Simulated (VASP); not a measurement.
# SiO2 in VASP: notebook

Runs on SiO2. Level: PBE. Tasks: single point.

Program: VASP 6.6.1. These are calculated values, not measurements. Logs are shortened: lines on timing, memory, paths and dates and some standing lists are left out, and cuts for length are marked.

### 1 The cell of the first run

Symmetry: P4_2/mnm, No. 136, tetragonal system. Conventional cell: a = 4.177 Å, b = 4.177 Å, c = 2.665 Å, α = 90.00°, β = 90.00°, γ = 90.00°. Within 2.3 Å of Si (site symmetry mmm) lie 6 O at 1.76 to 1.81 Å. Within 2.3 Å of O (site symmetry m2m) lie 3 Si at 1.76 to 1.81 Å and 1 O at 2.29 Å.

### 2 Single point, PBE

File INCAR:

```
  PREC = Accurate
  ENCUT = 520
  EDIFF = 1E-6
  ISMEAR = 0
  SIGMA = 0.02
  LREAL = F
  LASPH = T
  NELM = 80
  ALGO = Normal
  ISIF = 2
  LWAVE = F
  LCHARG = F
  GGA = PE
  NBANDS = 25
```

File KPOINTS:

```
regular mesh
0
Gamma
  6 6 8
```

File POSCAR:

```
SiO2
1.0
    4.1773000000      0.0000000000      0.0000000000
    0.0000000000      4.1773000000      0.0000000000
    0.0000000000      0.0000000000      2.6652000000
Si O
2 4
Direct
    0.0000000000      0.0000000000      0.0000000000
    0.5000000000      0.5000000000      0.5000000000
    0.3059000000      0.3059000000      0.0000000000
    0.1941000000      0.8059000000      0.5000000000
    0.6941000000      0.6941000000      0.0000000000
    0.8059000000      0.1941000000      0.5000000000
```

Potentials or basis: VASP PAW PBE potentials, release 64 (Si, O).

The run is started by

```
$ cat potpaw_PBE.64/Si/POTCAR potpaw_PBE.64/O/POTCAR > POTCAR
$ mpirun -np 1 vasp_std > vasp.out
```

OUTCAR:

```text
PREC = Accurate
   ENCUT = 520
   EDIFF = 1E-6
   ISMEAR = 0
   LREAL = F
   LASPH = T
   NELM = 80
   ISIF = 2
   GGA = PE

 ion  position               nearest neighbor table
   1  0.000  0.000  0.000-   4 1.76   6 1.76   4 1.76   6 1.76   5 1.81   3 1.81
   2  0.500  0.500  0.500-   3 1.76   5 1.76   3 1.76   5 1.76   4 1.81   6 1.81
   3  0.306  0.306  0.000-   2 1.76   2 1.76   1 1.81
   4  0.194  0.806  0.500-   1 1.76   1 1.76   2 1.81
   5  0.694  0.694  0.000-   2 1.76   2 1.76   1 1.81
   6  0.806  0.194  0.500-   1 1.76   1 1.76   2 1.81

  LATTYP: Found a simple tetragonal cell.
 ALAT       =     4.1773000000
 C/A-ratio  =     0.6380197735

  Lattice vectors:

 A1 = (   4.1773000000,   0.0000000000,   0.0000000000)
 A2 = (   0.0000000000,   4.1773000000,   0.0000000000)
 A3 = (   0.0000000000,   0.0000000000,   2.6652000000)

Analysis of symmetry for initial positions (statically):
=====================================================================
 Subroutine PRICEL returns:
 Original cell was already a primitive cell.

 Routine SETGRP: Setting up the symmetry group for a
 simple tetragonal supercell.

 Subroutine GETGRP returns: Found 16 space group operations
 (whereof  8 operations were pure point group operations)
 out of a pool of 16 trial point group operations.

The static configuration has the point symmetry D_2h.
 The point group associated with its full space group is D_4h.

Analysis of symmetry for dynamics (positions and initial velocities):
=====================================================================
 Subroutine PRICEL returns:
 Original cell was already a primitive cell.

 Routine SETGRP: Setting up the symmetry group for a
 simple tetragonal supercell.

 Subroutine GETGRP returns: Found 16 space group operations
 (whereof  8 operations were pure point group operations)
 out of a pool of 16 trial point group operations.

The dynamic configuration has the point symmetry D_2h.
 The point group associated with its full space group is D_4h.

 Subroutine INISYM returns: Found 16 space group operations
 (whereof  8 operations are pure point group operations),
 and found     1 'primitive' translations

----------------------------------------------------------------------------------------

                                     Primitive cell

  volume of cell :      46.5073

  direct lattice vectors                    reciprocal lattice vectors
     4.177300000  0.000000000  0.000000000     0.239389079  0.000000000  0.000000000
     0.000000000  4.177300000  0.000000000     0.000000000  0.239389079  0.000000000
     0.000000000  0.000000000  2.665200000     0.000000000  0.000000000  0.375206363

  length of vectors
     4.177300000  4.177300000  2.665200000     0.239389079  0.239389079  0.375206363

  position of ions in fractional coordinates (direct lattice)
     0.000000000  0.000000000  0.000000000
     0.500000000  0.500000000  0.500000000
     0.305900000  0.305900000  0.000000000
     0.194100000  0.805900000  0.500000000
     0.694100000  0.694100000  0.000000000
     0.805900000  0.194100000  0.500000000

  ion indices of the primitive-cell ions
   primitive index   ion index
                 1           1
                 2           2
                 3           3
                 4           4
                 5           5
                 6           6

----------------------------------------------------------------------------------------

 KPOINTS: regular mesh

Automatic generation of k-mesh.
 Grid dimensions read from file:
 generate k-points for:    6    6    8

 Generating k-lattice:

  Cartesian coordinates                     Fractional coordinates (reciprocal lattice)
     0.039898180  0.000000000  0.000000000     0.166666667  0.000000000  0.000000000
     0.000000000  0.039898180  0.000000000     0.000000000  0.166666667  0.000000000
     0.000000000  0.000000000  0.046900795     0.000000000  0.000000000  0.125000000

  Length of vectors
     0.039898180  0.039898180  0.046900795

  Shift w.r.t. Gamma in fractional coordinates (k-lattice)
     0.000000000  0.000000000  0.000000000

 Subroutine IBZKPT returns following result:
 ===========================================

 Found     50 irreducible k-points:

 Following reciprocal coordinates:
            Coordinates               Weight
  0.000000  0.000000  0.000000      1.000000
  0.166667  0.000000  0.000000      4.000000
  0.333333  0.000000  0.000000      4.000000
  0.500000  0.000000  0.000000      2.000000
  0.166667  0.166667  0.000000      4.000000
  0.333333  0.166667  0.000000      8.000000
[... 16 lines left out ...]
  0.333333  0.000000  0.250000      8.000000
  0.500000  0.000000  0.250000      4.000000
 [... further k-points ...]
   k-points           NKPTS =     50   k-points in BZ     NKDIM =     50   number of bands    NBANDS=     25
   number of dos      NEDOS =    301   number of ions     NIONS =      6
   total plane-waves  NPLWV =  20480
   dimension x,y,z NGX =    32 NGY =   32 NGZ =   20
   dimension x,y,z NGXF=    64 NGYF=   64 NGZF=   40
   ions per type =               2   4
   NGX,Y,Z   is equivalent  to a cutoff of  12.74, 12.74, 12.48 a.u.
   NGXF,Y,Z  is equivalent  to a cutoff of  25.47, 25.47, 24.95 a.u.
 SYSTEM =  unknown system
   PREC   = accura    normal or accurate (medium, high low for compatibility)
   ISTART =      0    job   : 0-new  1-cont  2-samecut
   ICHARG =      2    charge: 1-file 2-atom 10-const
   ISPIN  =      1    spin polarized calculation?
   LNONCOLLINEAR =      F non collinear calculations
   LSORBIT =      F    spin-orbit coupling
   LASPH  =      T    aspherical Exc in radial PAW
   ENCUT  =  520.0 eV  38.22 Ry    6.18 a.u.   7.77  7.77  4.96*2*pi/ulx,y,z
   NELM   =     80;   NELMIN=  2; NELMDL= -5     # of ELM steps
   EDIFF  = 0.1E-05   stopping-criterion for ELM
   LREAL  =      F    real-space projection
   EDIFFG = 0.1E-04   stopping-criterion for IOM
   NSW    =      0    number of steps for IOM
   IBRION =     -1    ionic relax: 0-MD 1-quasi-New 2-CG
   NFREE  =      0    steps in history (QN), initial steepest desc. (CG)
   ISIF   =      2    stress and relaxation
   ISYM   =      2    0-nonsym 1-usesym 2-fastsym
   POTIM  = 0.5000    time-step for ionic-motion
   TEBEG  =    0.0;   TEEND  =   0.0 temperature during run
   PSTRESS=    0.0 pullay stress
   NELECT =      32.0000    total number of electrons
   NUPDOWN=      -1.0000    fix difference up-down
   EMIN   =  10.00;   EMAX   =-10.00  energy-range for DOS
   EFERMI =   0.00;   METHOD = LEGACY
   ISMEAR =     0;   SIGMA  =   0.02  broadening in eV -4-tet -1-fermi 0-gaus
   EFERMI_NEDOS =   21; number of points for ismear=-14 and -15
   IALGO  =     38    algorithm
   IMIX   =      4    mixing-type and parameters
     AMIX     =   0.40;   BMIX     =  1.00
     AMIX_MAG =   1.60;   BMIX_MAG =  1.00
  volume/ion in A,a.u.               =       7.75        52.31
  Fermi-wavevector in a.u.,A,eV,Ry     =   1.445277  2.731178 28.420200  2.088826
  Thomas-Fermi vector in A             =   2.563477
   LORBIT       =      0    0 simple, 1 ext, 2 COOP (PROOUT), +10 PAW based schemes
   GGA     = PE    functional components
   LHFCALC =     F    Hartree Fock is set to
   AEXX    =    0.0000 exact exchange contribution
   IVDW    =     0    specifies the selected vdW correction
   LEPSILON=     F    determine dielectric tensor
   LRPA    =     F    only Hartree local field effects (RPA)
 non-spin polarized calculation
 Gauss-broadening in eV      SIGMA  =   0.02
  energy-cutoff  :      520.00
  volume of cell :       46.51
 maximum number of plane-waves:      1268
 NGX is ok and might be reduce to    32
   NGX = 15   NGY = 15   NGZ =  9

 number of electron      31.9999975 magnetization

 Free energy of the ion-electron system (eV)
  ---------------------------------------------------
  ext. energy  EPLUGINS =         0.00000000
  ---------------------------------------------------
  free energy    TOTEN  =       -46.25414171 eV

  energy without entropy =      -46.25414171  energy(sigma->0) =      -46.25414171

 E-fermi :   8.4235     XC(G=0): -12.2781

 val. band max:        8.2617404720   @ k =   0.0000   0.0000   0.0000
 cond. band min:      13.8864892400   @ k =   0.0000   0.0000   0.0000
 fundamental gap:      5.6247487680
 Fermi energy:         8.4234714995

 k-point     1 :       0.0000    0.0000    0.0000
  band No.  band energies     occupation
      1     -14.3357      2.00000
      2     -10.6977      2.00000
      3     -10.6977      2.00000
      4     -10.4571      2.00000
      5      -2.6410      2.00000
      6       1.8080      2.00000
[... 17 lines left out ...]
     24      22.5655      0.00000
     25      24.1156      0.00000

 k-point     2 :       0.1667    0.0000    0.0000
  band No.  band energies     occupation
      1     -14.1900      2.00000
      2     -11.3600      2.00000
      3     -10.6239      2.00000
      4     -10.1037      2.00000
      5      -2.4436      2.00000
      6       1.0651      2.00000
[... 17 lines left out ...]
     24      21.9890      0.00000
     25      23.9032      0.00000

 k-point     3 :       0.3333    0.0000    0.0000
  band No.  band energies     occupation
      1     -13.7643      2.00000
      2     -12.2518      2.00000
      3     -10.4259      2.00000
      4     -10.0146      2.00000
      5      -1.9001      2.00000
      6      -0.0617      2.00000
[... 552 lines left out ...]
 k-point    23 :       0.3333    0.0000    0.2500
  band No.  band energies     occupation
      1     -13.0122      2.00000
      2     -11.6969      2.00000
      3     -10.1592      2.00000
      4      -9.9710      2.00000
      5      -1.4040      2.00000
      6       0.4022      2.00000
[... 17 lines left out ...]
     24      21.2047      0.00000
     25      22.0812      0.00000

 k-point    24 :       0.5000    0.0000    0.2500
  band No.  band energies     occupation
      1     -12.4183      2.00000
      2     -12.4183      2.00000
      3     -10.0314      2.00000
      4     -10.0314      2.00000
      5      -0.4792      2.00000
      6      -0.4792      2.00000
[... 17 lines left out ...]
     24      21.2242      0.00000
     25      22.0283      0.00000

 [... further k-points ...]

------------------------ aborting loop because EDIFF is reached ----------------------------------------

  FORCE on cell =-STRESS in cart. coord.  units (eV):
  Direction    XX          YY          ZZ          XY          YZ          ZX
  --------------------------------------------------------------------------------------
  -------------------------------------------------------------------------------------
  Total        3.1050623      3.1050623      3.7271416      0.0000000      0.0000000      0.0000000
  in kB      106.9694507    106.9694507    128.4000933      0.0000000      0.0000000      0.0000000
  external PRESSURE =     114.1129982 kB  Pullay stress =       0.0000000 kB

 VOLUME and BASIS-vectors are now :
 -----------------------------------------------------------------------------
  energy-cutoff  :      520.00
  volume of cell :       46.51
      direct lattice vectors                 reciprocal lattice vectors
     4.177300000  0.000000000  0.000000000     0.239389079  0.000000000  0.000000000
     0.000000000  4.177300000  0.000000000     0.000000000  0.239389079  0.000000000
     0.000000000  0.000000000  2.665200000     0.000000000  0.000000000  0.375206363

 POSITION                                       TOTAL-FORCE (eV/Angst)
 -----------------------------------------------------------------------------------
      0.00000      0.00000      0.00000        -0.000000      0.000000      0.000000
      2.08865      2.08865      1.33260        -0.000000      0.000000      0.000000
      1.27784      1.27784      0.00000        -0.070293     -0.070293      0.000000
      0.81081      3.36649      1.33260         0.070293     -0.070293      0.000000
      2.89946      2.89946      0.00000         0.070293      0.070293      0.000000
      3.36649      0.81081      1.33260        -0.070293      0.070293      0.000000
 -----------------------------------------------------------------------------------
    total drift:                                0.000000      0.000000     -0.000000

  FREE ENERGIE OF THE ION-ELECTRON SYSTEM (eV)
  ---------------------------------------------------
  free  energy   TOTEN  =       -46.2541417089 eV

  energy  without entropy=      -46.2541417089  energy(sigma->0) =      -46.25414171
```

Run time: 20 s. Hardware: 1 thread of AMD EPYC 9R45 (Zen 5), shared host; peak memory 0.14 GiB.

What came out:

| Quantity | Value |
| --- | --- |
| Free energy | -46.2541 eV |
| Pressure | 11.4 GPa |
| Largest force | 0.099 eV/Å |
| Band gap on the k mesh | 5.62 eV |

Forces on the atoms (eV/Å):
```
Si   0.000  0.000  0.000
Si   0.000  0.000  0.000
O   -0.070 -0.070  0.000
O    0.070 -0.070  0.000
O    0.070  0.070  0.000
O   -0.070  0.070  0.000
```

Levels at points of the mesh, in eV from the valence-band top:
```csv
k point,band 13,band 14,band 15,band 16,band 17,band 18,band 19,band 20
"(0.00, 0.00, 0.00)",-2.51,-0.88,-0.88,0.00,5.62,6.72,8.52,8.52
"(0.50, 0.00, 0.00)",-2.69,-2.69,-1.07,-1.07,7.76,7.76,9.10,9.10
"(0.50, 0.50, 0.00)",-2.68,-2.68,-2.29,-2.29,7.45,7.45,10.09,10.09
"(0.00, 0.00, 0.50)",-3.08,-3.08,-2.69,-2.69,9.11,9.11,12.66,12.66
"(0.50, 0.00, 0.50)",-2.29,-2.29,-1.76,-1.76,8.80,8.80,9.87,9.87
"(0.50, 0.50, 0.50)",-1.77,-1.77,-1.56,-1.56,7.19,7.19,11.04,11.04
```

Caveat: the cell stands under pressure.

### 3 Single point, PBE

File INCAR:

```
SYSTEM = SiO2
PREC = Accurate ; ENCUT = 520
EDIFF = 1E-6 ; ISMEAR = 0
SIGMA = 0.02 ; LREAL = .False.
LASPH = .True. ; NELM = 80
ALGO = Normal ; ISIF = 2
LWAVE = .False. ; LCHARG = .False.
GGA = PE ; NBANDS = 25
```

File KPOINTS:

```
regular mesh
0
Gamma
  6 6 8
  0 0 0
```

POSCAR, as its differences from that of step 2:

```diff
@@ -2,5 +2,5 @@
 1.0
-    4.1773000000      0.0000000000      0.0000000000
-    0.0000000000      4.1773000000      0.0000000000
-    0.0000000000      0.0000000000      2.6652000000
+    4.1773000000     -0.0348108333     -0.0348108333
+   -0.0348108333      4.1773000000     -0.0348108333
+   -0.0222100000     -0.0222100000      2.6652000000
 Si O
```

Potentials or basis: VASP PAW PBE potentials, release 64 (Si, O).

The run is started by

```
$ cat potpaw_PBE.64/Si/POTCAR potpaw_PBE.64/O/POTCAR > POTCAR
$ mpirun -np 1 vasp_std > vasp.out
```

Run time: 38 s. Hardware: 1 thread of AMD EPYC 9R45 (Zen 5), shared host; peak memory 0.17 GiB.

The run converged. Its results:

- Free energy: -46.2188 eV
- Pressure: 11.7 GPa
- Largest force: 0.202 eV/Å
- Band gap on the k mesh: 5.60 eV

Forces in eV/Å, atoms in the order of the input:
```
Si   0.000  0.000  0.000
Si   0.000  0.000  0.000
O   -0.112 -0.112 -0.127
O    0.039 -0.039  0.000
O    0.112  0.112  0.127
O   -0.039  0.039  0.000
```

Stress tensor (GPa, compression positive):
```
11.00  5.49  4.42
 5.49 11.00  4.42
 4.42  4.42 13.10
```

Levels at points of the mesh, in eV from the valence-band top:
```tsv
k point	band 12	band 13	band 14	band 15	band 16	band 17	band 18	band 19	band 20	band 21
(0.00, 0.00, 0.00)	-3.01	-2.51	-0.92	-0.84	0.00	5.60	6.73	8.44	8.54	11.13
(0.50, 0.00, 0.00)	-3.85	-2.73	-2.65	-1.08	-1.06	7.65	7.85	8.99	9.17	10.91
(0.50, 0.50, 0.00)	-3.14	-2.69	-2.66	-2.43	-2.15	7.30	7.58	10.03	10.09	13.04
(0.00, 0.00, 0.50)	-4.59	-3.13	-3.03	-2.85	-2.52	9.10	9.11	12.45	12.48	12.73
(0.50, 0.00, 0.50)	-3.91	-2.38	-2.20	-1.87	-1.66	8.67	8.92	9.60	10.12	12.17
(0.50, 0.50, 0.50)	-4.44	-1.84	-1.73	-1.68	-1.40	7.08	7.27	10.87	11.18	11.62
```

Caveat: the cell stands under pressure. As with any semilocal functional, this PBE gap is likely too small.

### 4 Single point, PBE

File INCAR:

```
  ALGO = Normal
  EDIFF = 1E-6
  ENCUT = 520
  GGA = PE
  ISIF = 2
  ISMEAR = 0
  LASPH = T
  LCHARG = F
  LREAL = F
  LWAVE = F
  NBANDS = 25
  NELM = 100
  PREC = Accurate
  SIGMA = 0.02
```

File KPOINTS:

```
k-points
0
Gamma
  6 6 8
```

POSCAR, as its differences from that of step 3:

```diff
@@ -2,5 +2,5 @@
 1.0
-    4.1773000000     -0.0348108333     -0.0348108333
-   -0.0348108333      4.1773000000     -0.0348108333
-   -0.0222100000     -0.0222100000      2.6652000000
+    4.1773000000      0.0348108333      0.0348108333
+    0.0348108333      4.1773000000      0.0348108333
+    0.0222100000      0.0222100000      2.6652000000
 Si O
```

The run is started by

```
$ cat potpaw_PBE.64/Si/POTCAR potpaw_PBE.64/O/POTCAR > POTCAR
$ mpirun -np 1 vasp_std > vasp.out
```

It took 40 s on 1 thread of AMD EPYC 9R45 (Zen 5), shared host; peak memory 0.17 GiB.

The run converged. Its results:

* Free energy: -46.2201 eV
* Pressure: 11.7 GPa
* Largest force: 0.140 eV/Å
* Band gap on the k mesh: 5.60 eV

Forces in eV/Å, atoms in the order of the input:
```
Si   0.000  0.000  0.000
Si   0.000  0.000  0.000
O   -0.051 -0.051  0.107
O    0.099 -0.099  0.000
O    0.051  0.051 -0.107
O   -0.099  0.099  0.000
```

Stress tensor (GPa, compression positive):
```
11.00 -5.31 -4.24
-5.31 11.00 -4.24
-4.24 -4.24 13.08
```

Levels at points of the mesh, in eV from the valence-band top:
```tsv
k point	band 12	band 13	band 14	band 15	band 16	band 17	band 18	band 19	band 20	band 21
(0.00, 0.00, 0.00)	-3.01	-2.51	-0.92	-0.84	0.00	5.60	6.73	8.48	8.50	11.13
(0.50, 0.00, 0.00)	-3.85	-2.73	-2.65	-1.07	-1.06	7.64	7.86	9.03	9.13	10.92
(0.50, 0.50, 0.00)	-3.15	-2.69	-2.66	-2.43	-2.15	7.29	7.59	10.05	10.07	13.02
(0.00, 0.00, 0.50)	-4.59	-3.13	-3.03	-2.85	-2.53	9.10	9.12	12.33	12.53	12.91
(0.50, 0.00, 0.50)	-3.91	-2.38	-2.20	-1.86	-1.67	8.66	8.93	9.58	10.15	12.17
(0.50, 0.50, 0.50)	-4.43	-1.84	-1.79	-1.58	-1.44	7.07	7.29	10.88	11.17	11.65
```

Caveat: the cell stands under pressure. Expect the measured gap to be larger: semilocal functionals such as PBE lack the derivative discontinuity.

### 5 Overview

| cell | gap on the mesh (eV) | pressure (GPa) | largest force (eV/Å) |
| --- | --- | --- | --- |
| a = 4.177, b = 4.177, c = 2.665 Å, 6 atoms | 5.62 | 11.4 | 0.10 |
| a = 4.178, b = 4.178, c = 2.665 Å, angles 91.0°, 6 atoms | 5.60 | 11.7 | 0.20 |
| a = 4.178, b = 4.178, c = 2.665 Å, angles 89.0°, 6 atoms | 5.60 | 11.7 | 0.14 |

Alike in all rows: task single point; level PBE; potentials or basis VASP PAW PBE potentials, release 64 (Si, O); no spin polarisation; k mesh 6 × 6 × 8; cutoff (eV) 520; smearing gaussian 0.02 eV.

Caveats: the cell stands under pressure.

Total energies depend on the potentials used, so only differences within one code and one set of settings carry meaning.
